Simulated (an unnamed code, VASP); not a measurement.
# Two plane-wave programs on C

```xyz
4
Lattice="2.4582 0.0000 0.0000 -1.2291 2.1289 0.0000 0.0000 0.0000 4.0945" Properties=species:S:1:pos:R:3 pbc="T T T"
C     0.0000    1.4192   -0.0002
C     1.2291    0.7096    2.0471
C     0.0000    1.4192    1.5316
C     1.2291    0.7096    3.5788
```

Change from the starting cell: strained cell.

Alike in both runs: functional LDA; k mesh 9 × 9 × 6; occupations gaussian, width 0.02 eV; no spin polarisation.

The unnamed code relaxed the structure, and its values are those at the end. VASP's run is a single point on that final structure, the one shown.

|  | VASP | unnamed code |
| --- | --- | --- |
| version | VASP 6.6.1 | unnamed code |
| potentials or method | VASP PAW LDA potentials, release 64 (C) | scalar-relativistic, plane waves, PAW |
| plane-wave cutoff (eV) | 600 | 420 |
| valence electrons in the cell | 16 | 16 |

```tsv
	VASP	unnamed code	unnamed code less VASP
gap on the k mesh at the Fermi level (eV)	2.88	2.91	+0.023
least direct gap on the mesh (eV)	5.01	5.01	+0.004
pressure (GPa)	16.0	14.9	-1.09
```

The unnamed code warns that its potentials were made for another functional, while VASP's fit it. LDA's correlation is that of Perdew and Zunger in VASP and of Perdew and Wang (1992) in the unnamed code. The unnamed code's warnings: stress scf threshold loose.

How long it took:

- unnamed code: 1 s of wall time on 4 threads of an Arm Neoverse V1, started by `dft run input.yaml --threads 4 --pin off --max-ram 10240MiB --backend cpu --events-out ev --progress --plain --runs-dir out`.

Each run was timed once on a host shared with other jobs, which can slow it. The unnamed code's time covers its whole relaxation, of 4 steps. The unnamed code was a development build.
